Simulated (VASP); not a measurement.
A run of VASP 6.6.1 is set up as follows.

File INCAR:

```
SYSTEM = HoZnO2
PREC     = Accurate       ! precision mode
ENCUT    = 600            ! plane-wave cutoff, eV
EDIFF    = 1E-7           ! SCF threshold, eV
ISMEAR   = 0              ! smearing method
SIGMA    = 0.1            ! smearing width, eV
LREAL    = .FALSE.        ! projectors in reciprocal space
LASPH    = .TRUE.         ! aspherical terms in the spheres
NELM     = 200            ! most SCF steps
ALGO     = Normal         ! electronic algorithm
ISIF     = 3              ! what is computed and relaxed
LWAVE    = .FALSE.        ! write WAVECAR
LCHARG   = .FALSE.        ! write CHGCAR
GGA      = PE             ! functional
IBRION   = 2              ! ionic algorithm
NSW      = 100            ! ionic steps
EDIFFG   = -0.01          ! ionic threshold
GGA_COMPAT= .FALSE.      
NELMIN   = 4            
LMAXMIX  = 6              ! l up to which the mixer works
```

The input KPOINTS:

```
Automatic mesh
0
G
  12 12 14
  0 0 0
```

The input POSCAR:

```
HoZnO2
1.0
    3.9825935524      0.0000000000      0.0000000000
    0.0000000000      3.9825935524      0.0000000000
    0.0000000000      0.0000000000      3.1299128870
Ho Zn O
1 1 2
Direct
    0.0000000000      0.0000000000      0.0000000000
    0.5000000000      0.5000000000      0.5000000000
    0.5000000000      0.0000000000      0.5000000000
    0.0000000000      0.5000000000      0.5000000000
```

Potentials or basis: VASP PAW PBE potentials, release 64 (Ho_3, Zn, O), 4f in core.

Launch:

```bash
$ cat potpaw_PBE.64/Ho_3/POTCAR potpaw_PBE.64/Zn/POTCAR potpaw_PBE.64/O/POTCAR > POTCAR
$ mpirun -np 1 vasp_std > vasp.out
```

**Question.** Estimate the band gap on the k mesh.

**Answer.** Zero (an odd number of electrons rules out a gap without spin polarisation).

**Question.** Estimate the relaxed cell.

**Answer.** a = 3.998 Å, b = 3.998 Å, c = 3.125 Å, α = 90.00°, β = 90.00°, γ = 90.00°.

**Question.** Estimate the relaxed volume.

**Answer.** 12.49 Å³/atom.

Final structure:
```xyz
4
Lattice="3.9978 0.0000 0.0000 0.0000 3.9978 0.0000 0.0000 0.0000 3.1249" Properties=species:S:1:pos:R:3 pbc="T T T"
Ho    0.0000    0.0000    0.0000
Zn    1.9989    1.9989    1.5624
O     1.9989    0.0000    1.5624
O     0.0000    1.9989    1.5624
```

Caveat: spin-orbit coupling is left out, which moves the levels of the heavy elements; the 4f electrons are frozen in the core, so they carry no moment and show no levels; an odd number of electrons without spin polarisation forces a metal; a magnetic or distorted state may lie lower; the run has no spin polarisation. Spin polarisation is off, so any magnetic state and its effect on volume and gap are missing.

Run time: the PBE cell relaxation behind this (4 atoms in its input) took 6.3 min of wall time on one MPI rank of Intel Xeon 6975P-C (Granite Rapids). The host was shared, so the time is rough.
